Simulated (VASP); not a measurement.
Runs of VASP 6.6.1 on SiO2. The typed cell holds 6 atoms: a = 5.074 Å, b = 4.994 Å, c = 5.042 Å, α = 122.96°, β = 123.41°, γ = 83.94°. 

| k mesh | gap on the mesh (eV) | pressure (GPa) | largest force (eV/Å) |
| --- | --- | --- | --- |
| 4 × 4 × 4 | 5.60 | 9.6 | 8.32 |
| 2 × 2 × 4 | 5.60 | 9.6 | 8.32 |
| 6 × 6 × 6 | 5.60 | 9.6 | 8.32 |
| 1 × 1 × 1 | (a) | 10.7 | 8.05 |
| 2 × 2 × 2 | 5.60 | 9.6 | 8.31 |

Alike in all rows: task single point; level PBEsol; potentials or basis VASP PAW PBE potentials, release 64 (Si, O); no spin polarisation; cell as given; cutoff (eV) 520; smearing gaussian 0.02 eV.

Q: Estimate the missing entries.

A: (a) 5.50.

Caveats: some runs use coarse meshes; the PAW data sets were made with another functional, which shifts forces and pressure a little.

A k mesh can miss the band edges.

Cost: 5 timed runs behind this (PBEsol single point; inputs of 6 atoms) needed 9.3 s to 4.2 min of wall time each (median 32 s), on one MPI rank of Intel Xeon Platinum 8488C (Sapphire Rapids). The hosts were shared, so the times are rough.
